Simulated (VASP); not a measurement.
Set up this calculation in VASP 6.6.1, as the native input.

- Task: single point
- Functional: PBE
- Potentials or basis: VASP PAW PBE potentials, release 64 (Mn_pv)
- Cutoff: 500 eV
- k mesh: 22 × 22 × 22
- Occupations: fermi-dirac, width 0.1 eV
- Spin: no spin polarisation
- Dipole correction: no
- Further INCAR settings: ALGO = Normal; EDIFF = 1e-06; NBANDS = 12

The structure of Mn lies in POSCAR:

```
Mn
1.0
    2.3146963765      0.0000000000      0.0000000000
    0.0000000000      2.3146963765      0.0000000000
    0.0000000000      0.0000000000      2.3146963765
Mn
1
Direct
    0.0000000000      0.0000000000      0.0000000000
```

This isn't the form of Mn at room conditions, which is a 58-atom cubic cell.

These files were run (other wordings do the same):

INCAR

```
SYSTEM = Mn
  ALGO = Normal
  EDIFF = 1E-6
  ENCUT = 500
  GGA = PE
  GGA_COMPAT = .False.
  ISIF = 2
  ISMEAR = -1
  LASPH = .True.
  LCHARG = .True.
  LELF = .True.
  LREAL = .False.
  LVHAR = .True.
  LWAVE = .False.
  NBANDS = 12
  NELM = 120
  PREC = Accurate
  SIGMA = 0.1
```

KPOINTS

```
k-points
0
Gamma
  22 22 22
  0 0 0
```

Potentials or basis: VASP PAW PBE potentials, release 64 (Mn_pv).

Run with:

```console
$ cat potpaw_PBE.64/Mn_pv/POTCAR > POTCAR
$ mpirun -np 1 vasp_std > vasp.out
```

Results of the run:

The pressure is -7.7 GPa and the band gap on the k mesh is zero (an odd number of electrons rules out a gap without spin polarisation).

Caveat: the cell stands under tension; the run has no spin polarisation.

Run time: 56 s on 1 thread of Intel Xeon 8481C (shared host), peak memory 0.16 GiB.
